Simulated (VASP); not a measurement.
# InAs (I-4m2) in VASP: single point with PBEsol

Aim: the single point of InAs with PBEsol.

All numbers are computed with VASP 6.6.1; they aren't measurements. Logs are shortened: lines on timing, memory, paths and dates and some standing lists are left out, and cuts for length are marked.

## Step 1: The cell of the first run

The structure is tetragonal, space group I-4m2 (No. 119). The conventional cell has a = 4.288 Å, b = 4.288 Å, c = 6.179 Å, α = 90.00°, β = 90.00°, γ = 90.00°. Within 3.5 Å of In (site symmetry -4m2) lie 4 As at 2.64 Å. As (site symmetry -4m2) has 4 In at 2.64 Å within 3.5 Å.

## Step 2: Single point, PBEsol (strained cell)

Input file INCAR:

```
ALGO = Normal
EDIFF = 1E-6
ENCUT = 500
GGA = PS
GGA_COMPAT = F
ISIF = 2
ISMEAR = 0
LASPH = T
LCHARG = F
LREAL = F
LWAVE = F
NBANDS = 16
NELM = 120
PREC = Accurate
SIGMA = 0.1
```

Input file KPOINTS:

```
k-points
0
Gamma
  10 10 10
```

Input file POSCAR:

```
InAs
1.0
    0.0000000000      3.0322740848      3.0893432332
    3.0322740848      0.0000000000      3.0893432332
    3.0322740848      3.0322740848      0.0000000000
In As
1 1
Direct
    0.0000000000      0.0000000000      0.0000000000
    0.2500000000      0.2500000000      0.2500000000
```

Potentials or basis: VASP PAW PBE potentials, release 64 (In_d, As).

The run is started by

```sh
cat potpaw_PBE.64/In_d/POTCAR potpaw_PBE.64/As/POTCAR > POTCAR
mpirun -np 1 vasp_std > vasp.out
```

OUTCAR:

```text
EDIFF = 1E-6
   ENCUT = 500
   GGA = PS
   ISIF = 2
   ISMEAR = 0
   LASPH = T
   LREAL = F
   NELM = 120
   PREC = Accurate

 ion  position               nearest neighbor table
   1  0.000  0.000  0.000-   2 2.64   2 2.64   2 2.64   2 2.64
   2  0.250  0.250  0.250-   1 2.64   1 2.64   1 2.64   1 2.64

  LATTYP: Found a body centered tetragonal cell.
 ALAT       =     4.2882831356
 C/A-ratio  =     1.4408298779

  Lattice vectors:

 A1 = (  -3.0322740848,   0.0000000000,   3.0893432332)
 A2 = (   3.0322740848,   0.0000000000,   3.0893432332)
 A3 = (   0.0000000000,   3.0322740848,  -3.0893432332)

Analysis of symmetry for initial positions (statically):
=====================================================================
 Subroutine PRICEL returns:
 Original cell was already a primitive cell.

 Routine SETGRP: Setting up the symmetry group for a
 body centered tetragonal supercell.

 Subroutine GETGRP returns: Found  8 space group operations
 (whereof  8 operations were pure point group operations)
 out of a pool of 16 trial point group operations.

The static configuration has the point symmetry D_2d.

Analysis of symmetry for dynamics (positions and initial velocities):
=====================================================================
 Subroutine PRICEL returns:
 Original cell was already a primitive cell.

 Routine SETGRP: Setting up the symmetry group for a
 body centered tetragonal supercell.

 Subroutine GETGRP returns: Found  8 space group operations
 (whereof  8 operations were pure point group operations)
 out of a pool of 16 trial point group operations.

The dynamic configuration has the point symmetry D_2d.

 Subroutine INISYM returns: Found  8 space group operations
 (whereof  8 operations are pure point group operations),
 and found     1 'primitive' translations

----------------------------------------------------------------------------------------

                                     Primitive cell

  volume of cell :      56.8111

  direct lattice vectors                    reciprocal lattice vectors
     0.000000000  3.032274085  3.089343233    -0.164892746  0.164892746  0.161846698
     3.032274085  0.000000000  3.089343233     0.164892746 -0.164892746  0.161846698
     3.032274085  3.032274085  0.000000000     0.164892746  0.164892746 -0.161846698

  length of vectors
     4.328825215  4.328825215  4.288283136     0.283854873  0.283854873  0.283854873

  position of ions in fractional coordinates (direct lattice)
     0.000000000  0.000000000  0.000000000
     0.250000000  0.250000000  0.250000000

  ion indices of the primitive-cell ions
   primitive index   ion index
                 1           1
                 2           2

----------------------------------------------------------------------------------------

 KPOINTS: k-points

Automatic generation of k-mesh.
 Grid dimensions read from file:
 generate k-points for:   10   10   10

 Generating k-lattice:

  Cartesian coordinates                     Fractional coordinates (reciprocal lattice)
    -0.016489275  0.016489275  0.016184670     0.100000000  0.000000000  0.000000000
     0.016489275 -0.016489275  0.016184670     0.000000000  0.100000000  0.000000000
     0.016489275  0.016489275 -0.016184670     0.000000000  0.000000000  0.100000000

  Length of vectors
     0.028385487  0.028385487  0.028385487

  Shift w.r.t. Gamma in fractional coordinates (k-lattice)
     0.000000000  0.000000000  0.000000000

 Subroutine IBZKPT returns following result:
 ===========================================

 Found    102 irreducible k-points:

 Following reciprocal coordinates:
            Coordinates               Weight
  0.000000  0.000000  0.000000      1.000000
  0.100000 -0.000000  0.000000      8.000000
  0.200000 -0.000000  0.000000      8.000000
  0.300000  0.000000  0.000000      8.000000
  0.400000 -0.000000  0.000000      8.000000
  0.500000 -0.000000  0.000000      4.000000
[... 16 lines left out ...]
  0.300000  0.300000  0.000000      2.000000
  0.400000  0.300000  0.000000      8.000000
 [... further k-points ...]
   k-points           NKPTS =    102   k-points in BZ     NKDIM =    102   number of bands    NBANDS=     16
   number of dos      NEDOS =    301   number of ions     NIONS =      2
   total plane-waves  NPLWV =  32768
   dimension x,y,z NGX =    32 NGY =   32 NGZ =   32
   dimension x,y,z NGXF=    64 NGYF=   64 NGZF=   64
   ions per type =               1   1
   NGX,Y,Z   is equivalent  to a cutoff of  12.29, 12.29, 12.41 a.u.
   NGXF,Y,Z  is equivalent  to a cutoff of  24.58, 24.58, 24.81 a.u.
 SYSTEM =  unknown system
   PREC   = accura    normal or accurate (medium, high low for compatibility)
   ISTART =      0    job   : 0-new  1-cont  2-samecut
   ICHARG =      2    charge: 1-file 2-atom 10-const
   ISPIN  =      1    spin polarized calculation?
   LNONCOLLINEAR =      F non collinear calculations
   LSORBIT =      F    spin-orbit coupling
   LASPH  =      T    aspherical Exc in radial PAW
   ENCUT  =  500.0 eV  36.75 Ry    6.06 a.u.   7.89  7.89  7.82*2*pi/ulx,y,z
   NELM   =    120;   NELMIN=  2; NELMDL= -5     # of ELM steps
   EDIFF  = 0.1E-05   stopping-criterion for ELM
   LREAL  =      F    real-space projection
   EDIFFG = 0.1E-04   stopping-criterion for IOM
   NSW    =      0    number of steps for IOM
   IBRION =     -1    ionic relax: 0-MD 1-quasi-New 2-CG
   NFREE  =      0    steps in history (QN), initial steepest desc. (CG)
   ISIF   =      2    stress and relaxation
   ISYM   =      2    0-nonsym 1-usesym 2-fastsym
   POTIM  = 0.5000    time-step for ionic-motion
   TEBEG  =    0.0;   TEEND  =   0.0 temperature during run
   PSTRESS=    0.0 pullay stress
   NELECT =      18.0000    total number of electrons
   NUPDOWN=      -1.0000    fix difference up-down
   EMIN   =  10.00;   EMAX   =-10.00  energy-range for DOS
   EFERMI =   0.00;   METHOD = LEGACY
   ISMEAR =     0;   SIGMA  =   0.10  broadening in eV -4-tet -1-fermi 0-gaus
   EFERMI_NEDOS =   21; number of points for ismear=-14 and -15
   IALGO  =     38    algorithm
   IMIX   =      4    mixing-type and parameters
     AMIX     =   0.40;   BMIX     =  1.00
     AMIX_MAG =   1.60;   BMIX_MAG =  1.00
  volume/ion in A,a.u.               =      28.41       191.69
  Fermi-wavevector in a.u.,A,eV,Ry     =   1.116061  2.109050 16.947314  1.245592
  Thomas-Fermi vector in A             =   2.252672
   LORBIT       =      0    0 simple, 1 ext, 2 COOP (PROOUT), +10 PAW based schemes
   GGA     = PS    functional components
   LHFCALC =     F    Hartree Fock is set to
   AEXX    =    0.0000 exact exchange contribution
   IVDW    =     0    specifies the selected vdW correction
   LEPSILON=     F    determine dielectric tensor
   LRPA    =     F    only Hartree local field effects (RPA)
 non-spin polarized calculation
 Gauss-broadening in eV      SIGMA  =   0.10
  energy-cutoff  :      500.00
  volume of cell :       56.81
 maximum number of plane-waves:      1456
   NGX = 15   NGY = 15   NGZ = 15

 number of electron      17.9999995 magnetization

 Free energy of the ion-electron system (eV)
  ---------------------------------------------------
  ext. energy  EPLUGINS =         0.00000000
  ---------------------------------------------------
  free energy    TOTEN  =        -8.48825500 eV

  energy without entropy =       -8.48805409  energy(sigma->0) =       -8.48815455

 E-fermi :   4.1554     XC(G=0):  -9.1659

 val. band max:        4.1306082191   @ k =   0.0000   0.0000   0.0000
 cond. band min:       4.9129043542   @ k =   0.5000  -0.0000   0.0000
 fundamental gap:      0.7822961351
 Fermi energy:         4.1554074489

 k-point     1 :       0.0000    0.0000    0.0000
  band No.  band energies     occupation
      1     -10.1818      2.00000
      2     -10.1753      2.00000
      3     -10.1753      2.00000
      4     -10.0619      2.00000
      5     -10.0596      2.00000
      6      -7.6150      2.00000
[... 8 lines left out ...]
     15      13.5268      0.00000
     16      13.8523      0.00000

 k-point     2 :       0.1000   -0.0000    0.0000
  band No.  band energies     occupation
      1     -10.1901      2.00000
      2     -10.1755      2.00000
      3     -10.1718      2.00000
      4     -10.0622      2.00000
      5     -10.0595      2.00000
      6      -7.5151      2.00000
[... 8 lines left out ...]
     15      12.8482      0.00000
     16      13.0940      0.00000

 k-point     3 :       0.2000   -0.0000    0.0000
  band No.  band energies     occupation
      1     -10.2200      2.00000
      2     -10.1672      2.00000
      3     -10.1632      2.00000
      4     -10.0622      2.00000
      5     -10.0587      2.00000
      6      -7.2317      2.00000
[... 8 lines left out ...]
     15      12.5489      0.00000
     16      12.5929      0.00000

 k-point     4 :       0.3000    0.0000    0.0000
  band No.  band energies     occupation
      1     -10.2551      2.00000
      2     -10.1581      2.00000
      3     -10.1541      2.00000
      4     -10.0606      2.00000
      5     -10.0560      2.00000
      6      -6.8200      2.00000
[... 8 lines left out ...]
     15      12.8063      0.00000
     16      12.8135      0.00000

 k-point     5 :       0.4000   -0.0000    0.0000
  band No.  band energies     occupation
      1     -10.2820      2.00000
      2     -10.1521      2.00000
      3     -10.1483      2.00000
      4     -10.0577      2.00000
      5     -10.0522      2.00000
      6      -6.4046      2.00000
[... 8 lines left out ...]
     15      13.7291      0.00000
     16      13.8105      0.00000

 k-point     6 :       0.5000   -0.0000    0.0000
  band No.  band energies     occupation
      1     -10.2919      2.00000
      2     -10.1503      2.00000
      3     -10.1464      2.00000
      4     -10.0562      2.00000
      5     -10.0503      2.00000
      6      -6.2134      2.00000
[... 8 lines left out ...]
     15      14.6318      0.00000
     16      14.7532      0.00000

 k-point     7 :       0.1000    0.1000    0.0000
  band No.  band energies     occupation
      1     -10.2011      2.00000
      2     -10.1685      2.00000
      3     -10.1685      2.00000
      4     -10.0618      2.00000
      5     -10.0601      2.00000
      6      -7.4848      2.00000
[... 8 lines left out ...]
     15      12.1643      0.00000
     16      13.9560      0.00000

 k-point     8 :       0.2000    0.1000    0.0000
  band No.  band energies     occupation
      1     -10.2245      2.00000
      2     -10.1624      2.00000
      3     -10.1598      2.00000
      4     -10.0637      2.00000
      5     -10.0584      2.00000
      6      -7.2652      2.00000
[... 8 lines left out ...]
     15      13.0307      0.00000
     16      13.5261      0.00000

 k-point     9 :       0.3000    0.1000    0.0000
  band No.  band energies     occupation
      1     -10.2543      2.00000
      2     -10.1560      2.00000
      3     -10.1502      2.00000
      4     -10.0633      2.00000
      5     -10.0566      2.00000
      6      -6.8953      2.00000
[... 8 lines left out ...]
     15      13.1033      0.00000
     16      13.5037      0.00000
[... 172 lines left out ...]
 k-point    19 :       0.5000    0.2000    0.0000
  band No.  band energies     occupation
      1     -10.3049      2.00000
      2     -10.1395      2.00000
      3     -10.1296      2.00000
      4     -10.0654      2.00000
      5     -10.0531      2.00000
      6      -6.0794      2.00000
[... 8 lines left out ...]
     15      14.5874      0.00000
     16      14.8440      0.00000

 k-point    20 :      -0.4000    0.2000    0.0000
  band No.  band energies     occupation
      1     -10.3036      2.00000
      2     -10.1417      2.00000
      3     -10.1317      2.00000
      4     -10.0593      2.00000
      5     -10.0583      2.00000
      6      -6.0187      2.00000
[... 8 lines left out ...]
     15      13.4468      0.00000
     16      14.3464      0.00000

 k-point    21 :      -0.3000    0.2000    0.0000
  band No.  band energies     occupation
      1     -10.2896      2.00000
      2     -10.1450      2.00000
      3     -10.1385      2.00000
      4     -10.0641      2.00000
      5     -10.0553      2.00000
      6      -6.2799      2.00000
[... 8 lines left out ...]
     15      13.5765      0.00000
     16      14.8506      0.00000

 k-point    22 :      -0.2000    0.2000    0.0000
  band No.  band energies     occupation
      1     -10.2663      2.00000
      2     -10.1504      2.00000
      3     -10.1490      2.00000
      4     -10.0668      2.00000
      5     -10.0541      2.00000
      6      -6.6735      2.00000
[... 8 lines left out ...]
     15      13.7255      0.00000
     16      14.4007      0.00000

 k-point    23 :       0.3000    0.3000    0.0000
  band No.  band energies     occupation
      1     -10.2969      2.00000
      2     -10.1278      2.00000
      3     -10.1278      2.00000
      4     -10.0794      2.00000
      5     -10.0492      2.00000
      6      -6.5744      2.00000
[... 8 lines left out ...]
     15      14.7415      0.00000
     16      15.6190      0.00000

 k-point    24 :       0.4000    0.3000    0.0000
  band No.  band energies     occupation
      1     -10.3153      2.00000
      2     -10.1215      2.00000
      3     -10.1189      2.00000
      4     -10.0817      2.00000
      5     -10.0474      2.00000
      6      -6.2448      2.00000
[... 8 lines left out ...]
     15      15.1394      0.00000
     16      15.8445      0.00000

 [... further k-points ...]
[... 5 lines left out ...]
  --------------------------------------------------------------------------------------
  -------------------------------------------------------------------------------------
  Total       -0.0391307     -0.0391307     -0.2743247      0.0000000     -0.0000000      0.0000000
  in kB       -1.1035567     -1.1035567     -7.7364621      0.0000000     -0.0000000      0.0000000
  external PRESSURE =      -3.3145252 kB  Pullay stress =       0.0000000 kB

 VOLUME and BASIS-vectors are now :
 -----------------------------------------------------------------------------
  energy-cutoff  :      500.00
  volume of cell :       56.81
      direct lattice vectors                 reciprocal lattice vectors
     0.000000000  3.032274085  3.089343233    -0.164892746  0.164892746  0.161846698
     3.032274085  0.000000000  3.089343233     0.164892746 -0.164892746  0.161846698
     3.032274085  3.032274085  0.000000000     0.164892746  0.164892746 -0.161846698

 POSITION                                       TOTAL-FORCE (eV/Angst)
 -----------------------------------------------------------------------------------
      0.00000      0.00000      0.00000        -0.000000     -0.000000     -0.000000
      1.51614      1.51614      1.54467         0.000000      0.000000      0.000000
 -----------------------------------------------------------------------------------
    total drift:                               -0.000000     -0.000000      0.000000

  FREE ENERGIE OF THE ION-ELECTRON SYSTEM (eV)
  ---------------------------------------------------
  free  energy   TOTEN  =        -8.4882550048 eV

  energy  without entropy=       -8.4880540875  energy(sigma->0) =       -8.48815455
```

Run time: 70 s. Hardware: 1 thread of Intel Xeon 8481C, shared host; peak memory 0.24 GiB.

What came out:

```yaml
Free_energy: -8.4883 eV
Pressure: -0.3 GPa
Band_gap_on_the_k_mesh: zero (filled and empty bands touch)
```

Caveat: the cell differs from its parent crystal (strained cell); semilocal functionals underestimate gaps, and a narrow one can read as zero; the PAW data sets were made with another functional, which shifts forces and pressure a little; spin-orbit coupling is left out, which moves the levels of the heavy elements.

The gap in the log of VASP goes by the Fermi energy; the results here count the filled bands.